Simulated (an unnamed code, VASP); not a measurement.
Ti14PtN16: VASP beside the unnamed code

```
CELL_PARAMETERS angstrom
-4.24659 4.24659 4.24659
4.24659 -4.24659 4.24659
4.24659 4.24659 -4.24659
ATOMIC_POSITIONS crystal
Pt 0.07025 0.13983 0.07027
Ti 0.99426 0.24862 0.75085
Ti 0.00439 0.50166 0.49810
Ti 0.00510 0.74178 0.24719
Ti 0.23743 0.98569 0.74912
Ti 0.25508 0.24854 0.49854
Ti 0.24725 0.74181 0.00516
Ti 0.49151 0.98230 0.49160
Ti 0.49854 0.24863 0.25520
Ti 0.49807 0.50161 0.00435
Ti 0.49536 0.74173 0.73746
Ti 0.74902 0.98564 0.23737
Ti 0.75082 0.24859 0.99429
Ti 0.75738 0.51396 0.75738
Ti 0.73746 0.74182 0.49535
N 0.99740 0.99401 0.49744
N 0.97610 0.25205 0.27683
N 0.99068 0.49534 0.99069
N 0.99395 0.73185 0.73874
N 0.25389 0.98588 0.25391
N 0.27680 0.25207 0.97613
N 0.24798 0.49515 0.74801
N 0.24863 0.75245 0.50459
N 0.49737 0.99399 0.99741
N 0.50077 0.24499 0.74500
N 0.50544 0.49533 0.50544
N 0.50458 0.75244 0.24868
N 0.73277 0.98587 0.73279
N 0.74499 0.24499 0.50080
N 0.74796 0.49514 0.24798
N 0.73873 0.73187 0.99393
```

Alike in both runs: functional PBE; k mesh 3 × 3 × 3; occupations methfessel-paxton of order 1, width 0.1 eV; no spin polarisation.

The unnamed code relaxed the structure, and its values are those at the end. VASP's run is a single point on that final structure, the one shown.

|  | VASP | unnamed code |
| --- | --- | --- |
| version | VASP 6.6.1 | unnamed code |
| potentials or method | VASP PAW PBE potentials, release 64 (Pt, Ti_sv, N) | plane-wave PAW DFT |
| plane-wave cutoff (eV) | 520 | 420 |
| valence electrons in the cell | 258 | 266 |

```csv
,VASP,unnamed code,unnamed code less VASP
rms of the force components (eV/Å),0.012,0.003,-0.0100
```

With one functional, cell and mesh, what is left measures potentials, basis and numerics. VASP's potentials hold 258 valence electrons a cell and the unnamed code's 266, so a difference there can come from the potentials and not from the codes.

Neither program's run includes spin-orbit coupling.

How long it took:

- unnamed code: 110 s of wall time on 8 threads of an Intel Xeon Platinum 8375C (Ice Lake), started by `dft run input.yaml --threads 8 --pin off --max-ram 18841MiB --backend cpu --events-out ev --progress --plain --runs-dir out`.

Each run was timed once on a shared host, so it is rough. The unnamed code's time covers its whole relaxation, of 11 steps. The unnamed code was a development build.
